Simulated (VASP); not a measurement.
# La2AsN (P4/mmm) in VASP: single point with PBE

Aim: the single point of La2AsN with PBE.

All numbers are computed with VASP 6.6.1; they aren't measurements. Logs are shortened: lines on timing, memory, paths and dates and some standing lists are left out, and cuts for length are marked.

## Step 1: The cell of the first run

The structure is tetragonal, space group P4/mmm (No. 123). The conventional cell has a = 4.117 Å, b = 4.117 Å, c = 5.839 Å, α = 90.00°, β = 90.00°, γ = 90.00°. N (site symmetry 4/mmm) has 6 La at 2.91 to 2.92 Å within 3.8 Å. Within 3.8 Å of La (site symmetry 4/mmm) lie 4 As at 2.91 Å and 2 N at 2.92 Å. Within 3.8 Å of La (site symmetry 4/mmm) lie 4 N at 2.91 Å and 2 As at 2.92 Å. As (site symmetry 4/mmm) has 6 La at 2.91 to 2.92 Å within 3.8 Å.

## Step 2: Single point, PBE, non-collinear spin, zero start, spin-orbit coupling

The input, INCAR:

```
SYSTEM = La2AsN
PREC     = Accurate       ! precision mode
ENCUT    = 520            ! plane-wave cutoff, eV
EDIFF    = 1E-6           ! SCF threshold, eV
ISMEAR   = -1             ! smearing method
SIGMA    = 0.02           ! smearing width, eV
LREAL    = .FALSE.        ! projectors in reciprocal space
LASPH    = .TRUE.         ! aspherical terms in the spheres
NELM     = 150            ! most SCF steps
ALGO     = Normal         ! electronic algorithm
ISIF     = 2              ! what is computed and relaxed
LWAVE    = .FALSE.        ! write WAVECAR
LCHARG   = .FALSE.        ! write CHGCAR
LNONCOLLINEAR= .TRUE.         ! non-collinear magnetism
MAGMOM   = 0 0 0 0 0 0 0 0 0 0 0 0 ! initial moments
LORBIT   = 11             ! projections on sites
LSORBIT  = .TRUE.         ! spin-orbit coupling
GGA_COMPAT= .FALSE.      
LORBMOM  = .TRUE.       
LMAXMIX  = 6              ! l up to which the mixer works
GGA      = PE             ! functional
NBANDS   = 46             ! bands
```

The input, KPOINTS:

```
regular mesh
0
G
  6 6 4
  0 0 0
```

The input, POSCAR:

```
La2AsN
1.0
    4.1169718914      0.0000000000      0.0000000000
    0.0000000000      4.1169718914      0.0000000000
    0.0000000000      0.0000000000      5.8394291549
N La As
1 2 1
Direct
    0.0000000000      0.0000000000      0.0000000000
    0.0000000000      0.0000000000      0.5000000000
    0.5000000000      0.5000000000      0.0000000000
    0.5000000000      0.5000000000      0.5000000000
```

Potentials or basis: VASP PAW PBE potentials, release 64 (N, La, As).

Command:

```console
$ cat potpaw_PBE.64/N/POTCAR potpaw_PBE.64/La/POTCAR potpaw_PBE.64/As/POTCAR > POTCAR
$ mpirun -np 1 vasp_ncl > vasp.out
```

OUTCAR:

```text
SYSTEM = La2AsN
   PREC = Accurate
   ENCUT = 520
   EDIFF = 1E-6
   ISMEAR = -1
   LREAL = .FALSE.
   LASPH = .TRUE.
   NELM = 150
   ISIF = 2
   LNONCOLLINEAR = .TRUE.
   LORBIT = 11
   LSORBIT = .TRUE.
   GGA = PE

 ion  position               nearest neighbor table
   1  0.000  0.000  0.000-
   2  0.000  0.000  0.500-   4 2.91   4 2.91   4 2.91   4 2.91
   3  0.500  0.500  0.000-   4 2.92   4 2.92
   4  0.500  0.500  0.500-   2 2.91   2 2.91   2 2.91   2 2.91   3 2.92   3 2.92

  LATTYP: Found a simple tetragonal cell.
 ALAT       =     4.1169718914
 C/A-ratio  =     1.4183796511

  Lattice vectors:

 A1 = (   4.1169718914,   0.0000000000,   0.0000000000)
 A2 = (   0.0000000000,   4.1169718914,   0.0000000000)
 A3 = (   0.0000000000,   0.0000000000,   5.8394291549)

Analysis of symmetry for initial positions (statically):
=====================================================================
 Subroutine PRICEL returns:
 Original cell was already a primitive cell.

 Routine SETGRP: Setting up the symmetry group for a
 simple tetragonal supercell.

 Subroutine GETGRP returns: Found 16 space group operations
 (whereof 16 operations were pure point group operations)
 out of a pool of 16 trial point group operations.

The static configuration has the point symmetry D_4h.

Analysis of symmetry for dynamics (positions and initial velocities):
=====================================================================
 Subroutine PRICEL returns:
 Original cell was already a primitive cell.

 Routine SETGRP: Setting up the symmetry group for a
 simple tetragonal supercell.

 Subroutine GETGRP returns: Found 16 space group operations
 (whereof 16 operations were pure point group operations)
 out of a pool of 16 trial point group operations.

The dynamic configuration has the point symmetry D_4h.

Analysis of structural, dynamic, and magnetic symmetry:
=====================================================================
 Subroutine PRICEL returns:
 Original cell was already a primitive cell.

 Routine SETGRP: Setting up the symmetry group for a
 simple tetragonal supercell.

 Subroutine GETGRP returns: Found 16 space group operations
 (whereof 16 operations were pure point group operations)
 out of a pool of 16 trial point group operations.

The overall configuration has the point symmetry D_4h.

 Subroutine INISYM returns: Found 16 space group operations
 (whereof 16 operations are pure point group operations),
 and found     1 'primitive' translations

----------------------------------------------------------------------------------------

                                     Primitive cell

  volume of cell :      98.9752

  direct lattice vectors                    reciprocal lattice vectors
     4.116971891  0.000000000  0.000000000     0.242896970  0.000000000  0.000000000
     0.000000000  4.116971891  0.000000000     0.000000000  0.242896970  0.000000000
     0.000000000  0.000000000  5.839429155     0.000000000  0.000000000  0.171249616

  length of vectors
     4.116971891  4.116971891  5.839429155     0.242896970  0.242896970  0.171249616

  position of ions in fractional coordinates (direct lattice)
     0.000000000  0.000000000  0.000000000
     0.000000000  0.000000000  0.500000000
     0.500000000  0.500000000  0.000000000
     0.500000000  0.500000000  0.500000000

  ion indices of the primitive-cell ions
   primitive index   ion index
                 1           1
                 2           2
                 3           3
                 4           4
[... 120 lines left out ...]
  ---------------------------------------------------
  free energy    TOTEN  =       -27.67485271 eV

  energy without entropy =      -27.67326496  energy(sigma->0) =      -27.67405883

 E-fermi :   6.3524     XC(G=0):  -9.8698

 val. band max:        6.3496760257   @ k =   0.0000   0.0000   0.0000
 cond. band min:       6.3636283028   @ k =   0.5000   0.5000   0.0000
 fundamental gap:      0.0139522771
 Fermi energy:         6.3524032636

 k-point     1 :       0.0000    0.0000    0.0000
  band No.  band energies     occupation
      1     -25.4759      1.00000
      2     -25.4759      1.00000
      3     -25.2799      1.00000
      4     -25.2798      1.00000
      5     -10.8404      1.00000
      6     -10.8404      1.00000
[... 1117 lines left out ...]
     43       9.2511      0.00000
     44       9.2512      0.00000

 [... further k-points ...]

 [bands above 44 left out]

------------------------ aborting loop because EDIFF is reached ----------------------------------------

  FORCE on cell =-STRESS in cart. coord.  units (eV):
  Direction    XX          YY          ZZ          XY          YZ          ZX
  --------------------------------------------------------------------------------------
  -------------------------------------------------------------------------------------
  Total       -0.1795007     -0.1795007     -0.0810744      0.0000000     -0.0000000      0.0000000
  in kB       -2.9056979     -2.9056979     -1.3124063      0.0000000     -0.0000000      0.0000000
  external PRESSURE =      -2.3746007 kB  Pullay stress =       0.0000000 kB

 VOLUME and BASIS-vectors are now :
 -----------------------------------------------------------------------------
  energy-cutoff  :      520.00
  volume of cell :       98.98
      direct lattice vectors                 reciprocal lattice vectors
     4.116971891  0.000000000  0.000000000     0.242896970  0.000000000  0.000000000
     0.000000000  4.116971891  0.000000000     0.000000000  0.242896970  0.000000000
     0.000000000  0.000000000  5.839429155     0.000000000  0.000000000  0.171249616

 POSITION                                       TOTAL-FORCE (eV/Angst)
 -----------------------------------------------------------------------------------
      0.00000      0.00000      0.00000         0.000000      0.000000      0.000000
      0.00000      0.00000      2.91971         0.000000      0.000000      0.000000
      2.05849      2.05849      0.00000         0.000000      0.000000      0.000000
      2.05849      2.05849      2.91971         0.000000      0.000000      0.000000
 -----------------------------------------------------------------------------------
    total drift:                                0.000000     -0.000000      0.000000

  FREE ENERGIE OF THE ION-ELECTRON SYSTEM (eV)
  ---------------------------------------------------
  free  energy   TOTEN  =       -27.6748527088 eV

  energy  without entropy=      -27.6732649578  energy(sigma->0) =      -27.67405883

 orbital moment (x)

 # of ion     p       d       f       tot
 ------------------------------------------------
  1         0.000   0.000   0.000   0.000
  2        -0.000   0.000   0.000   0.000
  3         0.000  -0.000  -0.000  -0.000
  4         0.000   0.000   0.000   0.000
 ------------------------------------------------
           -0.000   0.000  -0.000  -0.000

 orbital moment (y)

 # of ion     p       d       f       tot
 ------------------------------------------------
  1        -0.000   0.000   0.000  -0.000
  2         0.000  -0.000   0.000   0.000
  3         0.000  -0.000  -0.000  -0.000
  4         0.000  -0.000   0.000  -0.000
 ------------------------------------------------
           -0.000  -0.000   0.000   0.000

 orbital moment (z)

 # of ion     p       d       f       tot
 ------------------------------------------------
  1         0.000   0.000   0.000   0.000
  2         0.000   0.000  -0.000  -0.000
  3         0.000   0.000  -0.000  -0.000
  4         0.000   0.000   0.000   0.000
 ------------------------------------------------
            0.000   0.000  -0.000  -0.000

 Spin-Orbit-Coupling matrix elements

 Ion:    1  E_soc:     -0.0004321
 l=   1
     0.0000000    -0.0000754    -0.0000652
    -0.0000754     0.0000000    -0.0000754
    -0.0000652    -0.0000754     0.0000000
 l=   2
     0.0000000     0.0000000     0.0000000     0.0000000     0.0000000
     0.0000000     0.0000000     0.0000000     0.0000000     0.0000000
     0.0000000     0.0000000     0.0000000     0.0000000     0.0000000
     0.0000000     0.0000000     0.0000000     0.0000000     0.0000000
     0.0000000     0.0000000     0.0000000     0.0000000     0.0000000
 l=   3
     0.0000000     0.0000000     0.0000000     0.0000000     0.0000000     0.0000000     0.0000000
     0.0000000     0.0000000     0.0000000     0.0000000     0.0000000     0.0000000     0.0000000
     0.0000000     0.0000000     0.0000000     0.0000000     0.0000000     0.0000000     0.0000000
     0.0000000     0.0000000     0.0000000     0.0000000     0.0000000     0.0000000     0.0000000
[... 49 lines left out ...]
 l=   2
     0.0000000     0.0000005     0.0000000     0.0000005     0.0000104
     0.0000005     0.0000000     0.0000016    -0.0000017    -0.0000022
     0.0000000     0.0000016     0.0000000     0.0000016     0.0000000
     0.0000005    -0.0000017     0.0000016     0.0000000    -0.0000022
     0.0000104    -0.0000022     0.0000000    -0.0000022     0.0000000
 l=   3
     0.0000000     0.0000000     0.0000000     0.0000000     0.0000000     0.0000000     0.0000000
     0.0000000     0.0000000     0.0000000     0.0000000     0.0000000     0.0000000     0.0000000
     0.0000000     0.0000000     0.0000000     0.0000000     0.0000000     0.0000000     0.0000000
     0.0000000     0.0000000     0.0000000     0.0000000     0.0000000     0.0000000     0.0000000
     0.0000000     0.0000000     0.0000000     0.0000000     0.0000000     0.0000000     0.0000000
     0.0000000     0.0000000     0.0000000     0.0000000     0.0000000     0.0000000     0.0000000
     0.0000000     0.0000000     0.0000000     0.0000000     0.0000000     0.0000000     0.0000000

 total charge

# of ion       s       p       d       f       tot
--------------------------------------------------
    1        1.264   2.196   0.000   0.000   3.460
    2        2.022   5.673   0.731   0.141   8.567
    3        2.015   5.670   0.614   0.139   8.438
    4        1.226   1.716   0.017   0.000   2.959
--------------------------------------------------
tot          6.527  15.255   1.362   0.280  23.424

 magnetization (x)

# of ion       s       p       d       f       tot
--------------------------------------------------
    1       -0.000   0.000   0.000   0.000  -0.000
    2        0.000   0.000   0.000   0.000   0.000
    3        0.000   0.000  -0.000   0.000   0.000
    4        0.000   0.000   0.000   0.000   0.000
--------------------------------------------------
tot         -0.000   0.000  -0.000   0.000  -0.000

 magnetization (y)

# of ion       s       p       d       f       tot
--------------------------------------------------
    1       -0.000   0.000   0.000   0.000  -0.000
    2        0.000   0.000  -0.000   0.000   0.000
    3        0.000   0.000   0.000   0.000   0.000
    4       -0.000   0.000   0.000   0.000   0.000
--------------------------------------------------
tot         -0.000   0.000  -0.000   0.000  -0.000

 magnetization (z)

# of ion       s       p       d       f       tot
--------------------------------------------------
    1       -0.000   0.000   0.000   0.000  -0.000
    2       -0.000   0.000  -0.000   0.000  -0.000
    3       -0.000   0.000   0.000   0.000  -0.000
    4        0.000   0.000  -0.000   0.000   0.000
--------------------------------------------------
tot         -0.000   0.000  -0.000   0.000  -0.000
```

Wall time 5.7 min (1 thread of Intel Xeon 8481C, shared host); peak memory 0.54 GiB.

Results:

```yaml
Free_energy: -27.6749 eV
Pressure: -0.2 GPa
Net_moment: 0.00 μB per cell
Valence_electrons_inside_the_program's_atomic_spheres: N 3.46; La 8.57, 8.44; As 2.96
```

Moments on the atoms (μB; x, y, z):
```
N   0.00 0.00 0.00
La  0.00 0.00 0.00
La  0.00 0.00 0.00
As  0.00 0.00 0.00
```
